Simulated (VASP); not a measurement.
# AlN (P6_3mc) in VASP: relaxation of cell and atoms with LDA

Aim: the relaxation of cell and atoms of AlN with LDA.

All numbers are computed with VASP 6.6.1; they aren't measurements. Logs are shortened: lines on timing, memory, paths and dates and some standing lists are left out, and cuts for length are marked.

### Step 1. The cell of the first run

Symmetry: P6_3mc, No. 186, hexagonal system. Conventional cell: a = 3.111 Å, b = 3.111 Å, c = 4.978 Å, α = 90.00°, β = 90.00°, γ = 120.00°. Al (site symmetry 3m) has 4 N at 1.89 to 1.92 Å within 2.5 Å. N (site symmetry 3m) has 4 Al at 1.89 to 1.92 Å within 2.5 Å.

### Step 2. Relaxation of cell and atoms, LDA

File INCAR:

```
SYSTEM = AlN
  PREC = Accurate
  ENCUT = 600
  EDIFF = 1E-7
  ISMEAR = 0
  SIGMA = 0.02
  LREAL = .FALSE.
  LASPH = .TRUE.
  NELM = 100
  ALGO = Normal
  ISIF = 3
  LWAVE = .FALSE.
  LCHARG = .FALSE.
  GGA = CA
  IBRION = 2
  NSW = 100
  EDIFFG = -0.005
```

File KPOINTS:

```
regular mesh
0
G
  12 12 6
  0 0 0
```

File POSCAR:

```
AlN
1.0
    3.1110021516      0.0000000000      0.0000000000
   -1.5555010758      2.6942068945      0.0000000000
    0.0000000000      0.0000000000      4.9780000000
Al N
2 2
Direct
    0.3333333333      0.6666666667      0.0000000000
    0.6666666667      0.3333333333      0.5000000000
    0.3333333333      0.6666666667      0.3850000000
    0.6666666667      0.3333333333      0.8850000000
```

Potentials or basis: VASP PAW LDA potentials, release 64 (Al, N).

Started as:

```console
cat potpaw_LDA.64/Al/POTCAR potpaw_LDA.64/N/POTCAR > POTCAR
mpirun -np 1 vasp_std > vasp.out
```

OUTCAR:

```text
SYSTEM = AlN
   PREC = Accurate
   ENCUT = 600
   EDIFF = 1E-7
   ISMEAR = 0
   LREAL = .FALSE.
   LASPH = .TRUE.
   NELM = 100
   ISIF = 3
   GGA = CA
   IBRION = 2
   NSW = 100
   EDIFFG = -0.005

 ion  position               nearest neighbor table
   1  0.333  0.667  0.000-   4 1.89   4 1.89   4 1.89   3 1.92   2 3.07   2 3.07   2 3.07   2 3.07
                             2 3.07   2 3.07
   2  0.667  0.333  0.500-   3 1.89   3 1.89   3 1.89   4 1.92   1 3.07   1 3.07   1 3.07   1 3.07
                             1 3.07   1 3.07
   3  0.333  0.667  0.385-   2 1.89   2 1.89   2 1.89   1 1.92
   4  0.667  0.333  0.885-   1 1.89   1 1.89   1 1.89   2 1.92

  LATTYP: Found a hexagonal cell.
 ALAT       =     3.1110021516
 C/A-ratio  =     1.6001274694

  Lattice vectors:

 A1 = (   3.1110021516,   0.0000000000,   0.0000000000)
 A2 = (  -1.5555010758,   2.6942068945,   0.0000000000)
 A3 = (   0.0000000000,   0.0000000000,   4.9780000000)

Analysis of symmetry for initial positions (statically):
=====================================================================
 Subroutine PRICEL returns:
 Original cell was already a primitive cell.

 Routine SETGRP: Setting up the symmetry group for a
 hexagonal supercell.

 Subroutine GETGRP returns: Found 12 space group operations
 (whereof  6 operations were pure point group operations)
 out of a pool of 24 trial point group operations.

The static configuration has the point symmetry C_3v.
 The point group associated with its full space group is C_6v.

Analysis of symmetry for dynamics (positions and initial velocities):
=====================================================================
 Subroutine PRICEL returns:
 Original cell was already a primitive cell.

 Routine SETGRP: Setting up the symmetry group for a
 hexagonal supercell.

 Subroutine GETGRP returns: Found 12 space group operations
 (whereof  6 operations were pure point group operations)
 out of a pool of 24 trial point group operations.

The dynamic configuration has the point symmetry C_3v.
 The point group associated with its full space group is C_6v.

 Subroutine INISYM returns: Found 12 space group operations
 (whereof  6 operations are pure point group operations),
 and found     1 'primitive' translations

----------------------------------------------------------------------------------------

                                     Primitive cell

  volume of cell :      41.7240

  direct lattice vectors                    reciprocal lattice vectors
     3.111002152  0.000000000  0.000000000     0.321439829  0.185583372  0.000000000
    -1.555501076  2.694206895  0.000000000     0.000000000  0.371166744  0.000000000
     0.000000000  0.000000000  4.978000000     0.000000000  0.000000000  0.200883889

  length of vectors
     3.111002152  3.111002152  4.978000000     0.371166744  0.371166744  0.200883889

  position of ions in fractional coordinates (direct lattice)
     0.333333333  0.666666667  0.000000000
     0.666666667  0.333333333  0.500000000
     0.333333333  0.666666667  0.385000000
     0.666666667  0.333333333  0.885000000

  ion indices of the primitive-cell ions
   primitive index   ion index
                 1           1
                 2           2
                 3           3
                 4           4

----------------------------------------------------------------------------------------

 KPOINTS: regular mesh

Automatic generation of k-mesh.
 Grid dimensions read from file:
 generate k-points for:   12   12    6

 Generating k-lattice:

  Cartesian coordinates                     Fractional coordinates (reciprocal lattice)
     0.026786652  0.015465281  0.000000000     0.083333333  0.000000000  0.000000000
     0.000000000  0.030930562  0.000000000     0.000000000  0.083333333  0.000000000
     0.000000000  0.000000000  0.033480648     0.000000000  0.000000000  0.166666667

  Length of vectors
     0.030930562  0.030930562  0.033480648

  Shift w.r.t. Gamma in fractional coordinates (k-lattice)
     0.000000000  0.000000000  0.000000000

 Subroutine IBZKPT returns following result:
 ===========================================

 Found     76 irreducible k-points:

 Following reciprocal coordinates:
            Coordinates               Weight
  0.000000  0.000000  0.000000      1.000000
  0.083333  0.000000  0.000000      6.000000
  0.166667 -0.000000  0.000000      6.000000
  0.250000 -0.000000  0.000000      6.000000
  0.333333 -0.000000  0.000000      6.000000
  0.416667 -0.000000  0.000000      6.000000
[... 16 lines left out ...]
  0.250000 -0.000000  0.166667     12.000000
  0.333333 -0.000000  0.166667     12.000000
 [... further k-points ...]
   k-points           NKPTS =     76   k-points in BZ     NKDIM =     76   number of bands    NBANDS=     12
   number of dos      NEDOS =    301   number of ions     NIONS =      4
   total plane-waves  NPLWV =  31360
   dimension x,y,z NGX =    28 NGY =   28 NGZ =   40
   dimension x,y,z NGXF=    56 NGYF=   56 NGZF=   80
   ions per type =               2   2
   NGX,Y,Z   is equivalent  to a cutoff of  14.96, 14.96, 13.36 a.u.
   NGXF,Y,Z  is equivalent  to a cutoff of  29.93, 29.93, 26.72 a.u.
 SYSTEM =  AlN
   PREC   = accura    normal or accurate (medium, high low for compatibility)
   ISTART =      0    job   : 0-new  1-cont  2-samecut
   ICHARG =      2    charge: 1-file 2-atom 10-const
   ISPIN  =      1    spin polarized calculation?
   LNONCOLLINEAR =      F non collinear calculations
   LSORBIT =      F    spin-orbit coupling
   LASPH  =      T    aspherical Exc in radial PAW
   ENCUT  =  600.0 eV  44.10 Ry    6.64 a.u.   6.21  6.21  9.94*2*pi/ulx,y,z
   NELM   =    100;   NELMIN=  2; NELMDL= -5     # of ELM steps
   EDIFF  = 0.1E-06   stopping-criterion for ELM
   LREAL  =      F    real-space projection
   EDIFFG = -.5E-02   stopping-criterion for IOM
   NSW    =    100    number of steps for IOM
   IBRION =      2    ionic relax: 0-MD 1-quasi-New 2-CG
   NFREE  =      1    steps in history (QN), initial steepest desc. (CG)
   ISIF   =      3    stress and relaxation
   ISYM   =      2    0-nonsym 1-usesym 2-fastsym
   POTIM  = 0.5000    time-step for ionic-motion
   TEBEG  =    0.0;   TEEND  =   0.0 temperature during run
   PSTRESS=    0.0 pullay stress
   NELECT =      16.0000    total number of electrons
   NUPDOWN=      -1.0000    fix difference up-down
   EMIN   =  10.00;   EMAX   =-10.00  energy-range for DOS
   EFERMI =   0.00;   METHOD = LEGACY
   ISMEAR =     0;   SIGMA  =   0.02  broadening in eV -4-tet -1-fermi 0-gaus
   EFERMI_NEDOS =   21; number of points for ismear=-14 and -15
   IALGO  =     38    algorithm
   IMIX   =      4    mixing-type and parameters
     AMIX     =   0.40;   BMIX     =  1.00
     AMIX_MAG =   1.60;   BMIX_MAG =  1.00
  volume/ion in A,a.u.               =      10.43        70.39
  Fermi-wavevector in a.u.,A,eV,Ry     =   1.189377  2.247596 19.247033  1.414617
  Thomas-Fermi vector in A             =   2.325485
   LORBIT       =      0    0 simple, 1 ext, 2 COOP (PROOUT), +10 PAW based schemes
   GGA     = CA    functional components
   LHFCALC =     F    Hartree Fock is set to
   AEXX    =    0.0000 exact exchange contribution
   IVDW    =     0    specifies the selected vdW correction
   LEPSILON=     F    determine dielectric tensor
   LRPA    =     F    only Hartree local field effects (RPA)
 conjugate gradient relaxation of ions
 non-spin polarized calculation
 Gauss-broadening in eV      SIGMA  =   0.02
  energy-cutoff  :      600.00
  volume of cell :       41.72
 maximum number of plane-waves:      1412
 NGX is ok and might be reduce to    28

--------------------------------------- Ionic step        1  -------------------------------------------

 number of electron      16.0000001 magnetization

 Free energy of the ion-electron system (eV)
  ---------------------------------------------------
  ext. energy  EPLUGINS =         0.00000000
  ---------------------------------------------------
  free energy    TOTEN  =       -32.83101012 eV

  energy without entropy =      -32.83101012  energy(sigma->0) =      -32.83101012

------------------------ aborting loop because EDIFF is reached ----------------------------------------

  FORCE on cell =-STRESS in cart. coord.  units (eV):
  Direction    XX          YY          ZZ          XY          YZ          ZX
  --------------------------------------------------------------------------------------
  -------------------------------------------------------------------------------------
  Total       -0.8715568     -0.8715568     -1.2800124      0.0000000      0.0000000      0.0000000
  in kB      -33.4672565    -33.4672565    -49.1517081      0.0000000      0.0000000      0.0000000
  external PRESSURE =     -38.6954070 kB  Pullay stress =       0.0000000 kB
[... 251 lines left out ...]
  energy  without entropy=      -32.8434166468  energy(sigma->0) =      -32.84341665

--------------------------------------- Ionic step        8  -------------------------------------------

 number of electron      16.0000000 magnetization

 Free energy of the ion-electron system (eV)
  ---------------------------------------------------
  ext. energy  EPLUGINS =         0.00000000
  ---------------------------------------------------
  free energy    TOTEN  =       -32.84344789 eV

  energy without entropy =      -32.84344789  energy(sigma->0) =      -32.84344789

 E-fermi :   6.1888     XC(G=0): -11.3316

 val. band max:        6.0865925157   @ k =   0.0000   0.0000   0.0000
 cond. band min:      10.4877890385   @ k =   0.0000   0.0000   0.0000
 fundamental gap:      4.4011965228
 Fermi energy:         6.1888207426

 k-point     1 :       0.0000    0.0000    0.0000
  band No.  band energies     occupation
      1      -9.0688      2.00000
      2      -6.7842      2.00000
      3      -0.0544      2.00000
      4       5.2006      2.00000
      5       5.2006      2.00000
      6       5.8611      2.00000
      7       5.8611      2.00000
      8       6.0866      2.00000
      9      10.4878      0.00000
     10      12.7962      0.00000
     11      16.7208      0.00000
     12      17.1678      0.00000
[... 331 lines left out ...]
 k-point    24 :       0.3333   -0.0000    0.1667
  band No.  band energies     occupation
      1      -7.6742      2.00000
      2      -6.3497      2.00000
      3       1.0642      2.00000
      4       2.0767      2.00000
      5       2.6748      2.00000
      6       4.2681      2.00000
      7       5.2735      2.00000
      8       5.4118      2.00000
      9      11.9082      0.00000
     10      12.6770      0.00000
     11      14.6274      0.00000
     12      16.2459      0.00000

 [... further k-points ...]

------------------------ aborting loop because EDIFF is reached ----------------------------------------

  FORCE on cell =-STRESS in cart. coord.  units (eV):
  Direction    XX          YY          ZZ          XY          YZ          ZX
  --------------------------------------------------------------------------------------
  -------------------------------------------------------------------------------------
  Total       -0.0091036     -0.0091036     -0.0060726      0.0000000      0.0000000      0.0000000
  in kB       -0.3561739     -0.3561739     -0.2375874      0.0000000      0.0000000      0.0000000
  external PRESSURE =      -0.3166451 kB  Pullay stress =       0.0000000 kB
[... 19 lines left out ...]
  FREE ENERGIE OF THE ION-ELECTRON SYSTEM (eV)
  ---------------------------------------------------
  free  energy   TOTEN  =       -32.8434478916 eV

  energy  without entropy=      -32.8434478916  energy(sigma->0) =      -32.84344789

 reached required accuracy - stopping structural energy minimisation
```

Wall time 2.6 min (1 thread of AMD EPYC 7R13 (Zen 3), shared host); peak memory 0.15 GiB.

Results:

```yaml
Free_energy: -32.8434 eV
Relaxed_volume: 10.24 Å³/atom
Relaxed_cell: a = 3.091 Å, b = 3.091 Å, c = 4.948 Å, α = 90.00°, β = 90.00°, γ = 120.00°
Space_group_after_relaxing_to_0.1_Å: P6_3mc (No. 186)
Energy_gained_by_relaxing: 3.1 meV/atom
Ionic_steps: 8
Pressure_after_relaxing: 0.0 GPa
Band_gap_on_the_k_mesh: 4.40 eV
```

Forces on the atoms (eV/Å):
```
Al   0.000  0.000 -0.002
Al   0.000  0.000 -0.002
N    0.000  0.000  0.002
N    0.000  0.000  0.002
```

Step by step:
| step | energy change (eV) | largest force (eV/Å) | pressure (GPa) | volume (Å³) |
| --- | --- | --- | --- | --- |
| 1 | 0.0000 | 0.1863 | -3.87 | 41.72 |
| 2 | -0.0024 | 0.1220 | 3.88 | 40.22 |
| 3 | -0.0121 | 0.0369 | 0.09 | 40.92 |
| 4 | -0.0121 | 0.0335 | 0.17 | 40.90 |
| 5 | -0.0123 | 0.0030 | 0.06 | 40.93 |
| 6 | -0.0124 | 0.0167 | -0.01 | 40.94 |
| 7 | -0.0124 | 0.0078 | -0.05 | 40.96 |
| 8 | -0.0124 | 0.0025 | -0.03 | 40.95 |

Final structure:
```
Al N
1.0
     3.09132    0.00000    0.00000
    -1.54566    2.67716    0.00000
     0.00000    0.00000    4.94817
Al N
2 2
Direct
  0.33333 0.66667 0.00155
  0.66667 0.33333 0.50155
  0.33333 0.66667 0.38345
  0.66667 0.33333 0.88345
```
